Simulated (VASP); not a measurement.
# Hf (P6_3/mmc) in VASP: single point with PBE

Aim: the single point of Hf with PBE.

Everything below comes from runs of VASP 6.6.1. Logs are shortened: lines on timing, memory, paths and dates and some standing lists are left out, and cuts for length are marked.

## Step 1: The cell of the first run

It takes space group P6_3/mmc (No. 194, hexagonal). The conventional cell has a = 3.205 Å, b = 3.205 Å, c = 5.067 Å, α = 90.00°, β = 90.00°, γ = 120.00°. Within 4.1 Å of Hf (site symmetry -6m2) lie 12 Hf at 3.14 to 3.21 Å.

## Step 2: Single point, PBE

The input, INCAR:

```
SYSTEM = Hf
PREC = Accurate
ENCUT = 500
EDIFF = 1E-6
ISMEAR = 0
SIGMA = 0.1
LREAL = .FALSE.
LASPH = .TRUE.
NELM = 120
ALGO = Normal
ISIF = 2
LWAVE = .FALSE.
LCHARG = .FALSE.
GGA = PE
NBANDS = 17
GGA_COMPAT = .FALSE.
```

The input, KPOINTS:

```
Automatic mesh
0
G
  15 15 8
  0 0 0
```

The input, POSCAR:

```
Hf
1.0
    3.2050008959      0.0000000000      0.0000000000
   -1.6025004479      2.7756121950      0.0000000000
    0.0000000000      0.0000000000      5.0665808528
Hf
2
Direct
    0.3333333333      0.6666666667      0.2500000000
    0.6666666667      0.3333333333      0.7500000000
```

Potentials or basis: VASP PAW PBE potentials, release 64 (Hf_pv).

Started as:

```bash
$ cat potpaw_PBE.64/Hf_pv/POTCAR > POTCAR
$ mpirun -np 1 vasp_std > vasp.out
```

OUTCAR:

```text
SYSTEM = Hf
   PREC = Accurate
   ENCUT = 500
   EDIFF = 1E-6
   ISMEAR = 0
   LREAL = .FALSE.
   LASPH = .TRUE.
   NELM = 120
   ISIF = 2
   GGA = PE

 ion  position               nearest neighbor table
   1  0.333  0.667  0.250-   2 3.14   2 3.14   2 3.14   2 3.14   2 3.14   2 3.14
   2  0.667  0.333  0.750-   1 3.14   1 3.14   1 3.14   1 3.14   1 3.14   1 3.14

  LATTYP: Found a hexagonal cell.
 ALAT       =     3.2050008959
 C/A-ratio  =     1.5808360176

  Lattice vectors:

 A1 = (   3.2050008959,   0.0000000000,   0.0000000000)
 A2 = (  -1.6025004479,   2.7756121950,   0.0000000000)
 A3 = (   0.0000000000,   0.0000000000,   5.0665808528)

Analysis of symmetry for initial positions (statically):
=====================================================================
 Subroutine PRICEL returns:
 Original cell was already a primitive cell.

 Routine SETGRP: Setting up the symmetry group for a
 hexagonal supercell.

 Subroutine GETGRP returns: Found 24 space group operations
 (whereof 12 operations were pure point group operations)
 out of a pool of 24 trial point group operations.

The static configuration has the point symmetry D_3d.
 The point group associated with its full space group is D_6h.

Analysis of symmetry for dynamics (positions and initial velocities):
=====================================================================
 Subroutine PRICEL returns:
 Original cell was already a primitive cell.

 Routine SETGRP: Setting up the symmetry group for a
 hexagonal supercell.

 Subroutine GETGRP returns: Found 24 space group operations
 (whereof 12 operations were pure point group operations)
 out of a pool of 24 trial point group operations.

The dynamic configuration has the point symmetry D_3d.
 The point group associated with its full space group is D_6h.

 Subroutine INISYM returns: Found 24 space group operations
 (whereof 12 operations are pure point group operations),
 and found     1 'primitive' translations

----------------------------------------------------------------------------------------

                                     Primitive cell

  volume of cell :      45.0715

  direct lattice vectors                    reciprocal lattice vectors
     3.205000896  0.000000000  0.000000000     0.312012393  0.180140439  0.000000000
    -1.602500448  2.775612195  0.000000000     0.000000000  0.360280879  0.000000000
     0.000000000  0.000000000  5.066580853     0.000000000  0.000000000  0.197371764

  length of vectors
     3.205000896  3.205000896  5.066580853     0.360280879  0.360280879  0.197371764

  position of ions in fractional coordinates (direct lattice)
     0.333333333  0.666666667  0.250000000
     0.666666667  0.333333333  0.750000000

  ion indices of the primitive-cell ions
   primitive index   ion index
                 1           1
                 2           2

----------------------------------------------------------------------------------------

 KPOINTS: Automatic mesh

Automatic generation of k-mesh.
 Grid dimensions read from file:
 generate k-points for:   15   15    8

 Generating k-lattice:

  Cartesian coordinates                     Fractional coordinates (reciprocal lattice)
     0.020800826  0.012009363  0.000000000     0.066666667 -0.000000000  0.000000000
     0.000000000  0.024018725  0.000000000     0.000000000  0.066666667  0.000000000
     0.000000000  0.000000000  0.024671470     0.000000000  0.000000000  0.125000000

  Length of vectors
     0.024018725  0.024018725  0.024671470

  Shift w.r.t. Gamma in fractional coordinates (k-lattice)
     0.000000000  0.000000000  0.000000000

 Subroutine IBZKPT returns following result:
 ===========================================

 Found    135 irreducible k-points:

 Following reciprocal coordinates:
            Coordinates               Weight
  0.000000  0.000000  0.000000      1.000000
  0.066667 -0.000000  0.000000      6.000000
  0.133333  0.000000  0.000000      6.000000
  0.200000 -0.000000  0.000000      6.000000
  0.266667  0.000000  0.000000      6.000000
  0.333333  0.000000  0.000000      6.000000
[... 16 lines left out ...]
  0.333333  0.200000  0.000000     12.000000
  0.400000  0.200000  0.000000      6.000000
 [... further k-points ...]
   k-points           NKPTS =    135   k-points in BZ     NKDIM =    135   number of bands    NBANDS=     17
   number of dos      NEDOS =    301   number of ions     NIONS =      2
   total plane-waves  NPLWV =  23040
   dimension x,y,z NGX =    24 NGY =   24 NGZ =   40
   dimension x,y,z NGXF=    48 NGYF=   48 NGZF=   80
   ions per type =               2
   NGX,Y,Z   is equivalent  to a cutoff of  12.45, 12.45, 13.12 a.u.
   NGXF,Y,Z  is equivalent  to a cutoff of  24.90, 24.90, 26.25 a.u.
 SYSTEM =  Hf
   PREC   = accura    normal or accurate (medium, high low for compatibility)
   ISTART =      0    job   : 0-new  1-cont  2-samecut
   ICHARG =      2    charge: 1-file 2-atom 10-const
   ISPIN  =      1    spin polarized calculation?
   LNONCOLLINEAR =      F non collinear calculations
   LSORBIT =      F    spin-orbit coupling
   LASPH  =      T    aspherical Exc in radial PAW
   ENCUT  =  500.0 eV  36.75 Ry    6.06 a.u.   5.84  5.84  9.24*2*pi/ulx,y,z
   NELM   =    120;   NELMIN=  2; NELMDL= -5     # of ELM steps
   EDIFF  = 0.1E-05   stopping-criterion for ELM
   LREAL  =      F    real-space projection
   EDIFFG = 0.1E-04   stopping-criterion for IOM
   NSW    =      0    number of steps for IOM
   IBRION =     -1    ionic relax: 0-MD 1-quasi-New 2-CG
   NFREE  =      0    steps in history (QN), initial steepest desc. (CG)
   ISIF   =      2    stress and relaxation
   ISYM   =      2    0-nonsym 1-usesym 2-fastsym
   POTIM  = 0.5000    time-step for ionic-motion
   TEBEG  =    0.0;   TEEND  =   0.0 temperature during run
   PSTRESS=    0.0 pullay stress
   NELECT =      20.0000    total number of electrons
   NUPDOWN=      -1.0000    fix difference up-down
   EMIN   =  10.00;   EMAX   =-10.00  energy-range for DOS
   EFERMI =   0.00;   METHOD = LEGACY
   ISMEAR =     0;   SIGMA  =   0.10  broadening in eV -4-tet -1-fermi 0-gaus
   EFERMI_NEDOS =   21; number of points for ismear=-14 and -15
   IALGO  =     38    algorithm
   IMIX   =      4    mixing-type and parameters
     AMIX     =   0.40;   BMIX     =  1.00
     AMIX_MAG =   1.60;   BMIX_MAG =  1.00
  volume/ion in A,a.u.               =      22.54       152.08
  Fermi-wavevector in a.u.,A,eV,Ry     =   1.248679  2.359661 21.214198  1.559200
  Thomas-Fermi vector in A             =   2.382755
   LORBIT       =      0    0 simple, 1 ext, 2 COOP (PROOUT), +10 PAW based schemes
   GGA     = PE    functional components
   LHFCALC =     F    Hartree Fock is set to
   AEXX    =    0.0000 exact exchange contribution
   IVDW    =     0    specifies the selected vdW correction
   LEPSILON=     F    determine dielectric tensor
   LRPA    =     F    only Hartree local field effects (RPA)
 non-spin polarized calculation
 Gauss-broadening in eV      SIGMA  =   0.10
  energy-cutoff  :      500.00
  volume of cell :       45.07
 maximum number of plane-waves:      1164
 NGX is ok and might be reduce to    24

 number of electron      20.0000005 magnetization

 Free energy of the ion-electron system (eV)
  ---------------------------------------------------
  ext. energy  EPLUGINS =         0.00000000
  ---------------------------------------------------
  free energy    TOTEN  =       -19.85373860 eV

  energy without entropy =      -19.84652905  energy(sigma->0) =      -19.85013383

 E-fermi :   4.8776     XC(G=0): -11.2500

 val. band max:        4.8543877982   @ k =   0.1333   0.0000   0.0000
 cond. band min:       4.9007456723   @ k =   0.1333   0.0667   0.2500
 fundamental gap:      0.0463578741
 Fermi energy:         4.8775999234

 k-point     1 :       0.0000    0.0000    0.0000
  band No.  band energies     occupation
      1     -26.2163      2.00000
      2     -25.4881      2.00000
      3     -25.4881      2.00000
      4     -25.3691      2.00000
      5     -25.3627      2.00000
      6     -25.3627      2.00000
[... 9 lines left out ...]
     16       7.4828      0.00000
     17      10.1602      0.00000

 k-point     2 :       0.0667   -0.0000    0.0000
  band No.  band energies     occupation
      1     -26.2050      2.00000
      2     -25.5121      2.00000
      3     -25.4962      2.00000
      4     -25.3881      2.00000
      5     -25.3743      2.00000
      6     -25.3659      2.00000
[... 9 lines left out ...]
     16       7.3538      0.00000
     17      10.2672      0.00000

 k-point     3 :       0.1333    0.0000    0.0000
  band No.  band energies     occupation
      1     -26.1722      2.00000
      2     -25.5797      2.00000
      3     -25.5186      2.00000
      4     -25.4585      2.00000
      5     -25.3900      2.00000
      6     -25.3754      2.00000
[... 9 lines left out ...]
     16       7.3313      0.00000
     17      10.5083      0.00000

 k-point     4 :       0.2000   -0.0000    0.0000
  band No.  band energies     occupation
      1     -26.1208      2.00000
      2     -25.6795      2.00000
      3     -25.5590      2.00000
      4     -25.5504      2.00000
      5     -25.4161      2.00000
      6     -25.3903      2.00000
[... 9 lines left out ...]
     16       7.8954      0.00000
     17      10.7735      0.00000
[... 343 lines left out ...]
      1     -25.9173      2.00000
      2     -25.8950      2.00000
      3     -25.8506      2.00000
      4     -25.6749      2.00000
      5     -25.5569      2.00000
      6     -25.5397      2.00000
[... 9 lines left out ...]
     16      10.7859      0.00000
     17      11.1090      0.00000

 k-point    23 :       0.3333    0.2000    0.0000
  band No.  band energies     occupation
      1     -25.9672      2.00000
      2     -25.8513      2.00000
      3     -25.8321      2.00000
      4     -25.7293      2.00000
      5     -25.6056      2.00000
      6     -25.5656      2.00000
[... 9 lines left out ...]
     16      10.7693      0.00000
     17      11.6478      0.00000

 k-point    24 :       0.4000    0.2000    0.0000
  band No.  band energies     occupation
      1     -25.9846      2.00000
      2     -25.8448      2.00000
      3     -25.8016      2.00000
      4     -25.7558      2.00000
      5     -25.6312      2.00000
      6     -25.5744      2.00000
[... 9 lines left out ...]
     16      10.7626      0.00000
     17      11.2149      0.00000

 [... further k-points ...]
[... 5 lines left out ...]
  --------------------------------------------------------------------------------------
  -------------------------------------------------------------------------------------
  Total       -0.1168710     -0.1168710     -0.1389741     -0.0000000     -0.0000000      0.0000000
  in kB       -4.1544693     -4.1544693     -4.9401781     -0.0000000     -0.0000000      0.0000000
  external PRESSURE =      -4.4163722 kB  Pullay stress =       0.0000000 kB

 VOLUME and BASIS-vectors are now :
 -----------------------------------------------------------------------------
  energy-cutoff  :      500.00
  volume of cell :       45.07
      direct lattice vectors                 reciprocal lattice vectors
     3.205000896  0.000000000  0.000000000     0.312012393  0.180140439  0.000000000
    -1.602500448  2.775612195  0.000000000     0.000000000  0.360280879  0.000000000
     0.000000000  0.000000000  5.066580853     0.000000000  0.000000000  0.197371764

 POSITION                                       TOTAL-FORCE (eV/Angst)
 -----------------------------------------------------------------------------------
     -0.00000      1.85041      1.26665         0.000000     -0.000000      0.000000
      1.60250      0.92520      3.79994        -0.000000      0.000000      0.000000
 -----------------------------------------------------------------------------------
    total drift:                                0.000000     -0.000000      0.000000

  FREE ENERGIE OF THE ION-ELECTRON SYSTEM (eV)
  ---------------------------------------------------
  free  energy   TOTEN  =       -19.8537386025 eV

  energy  without entropy=      -19.8465290481  energy(sigma->0) =      -19.85013383
```

It took 45 s on 1 thread of Intel Xeon (Emerald Rapids), shared host; peak memory 0.22 GiB.

Results:

- Free energy: -19.8537 eV
- Pressure: -0.4 GPa
- Band gap on the k mesh: zero (bands 10 and 11 overlap by 1.61 eV)

Caveat: spin-orbit coupling is left out, which moves the levels of the heavy elements.

The gap in the log of VASP goes by the Fermi energy; the results here count the filled bands.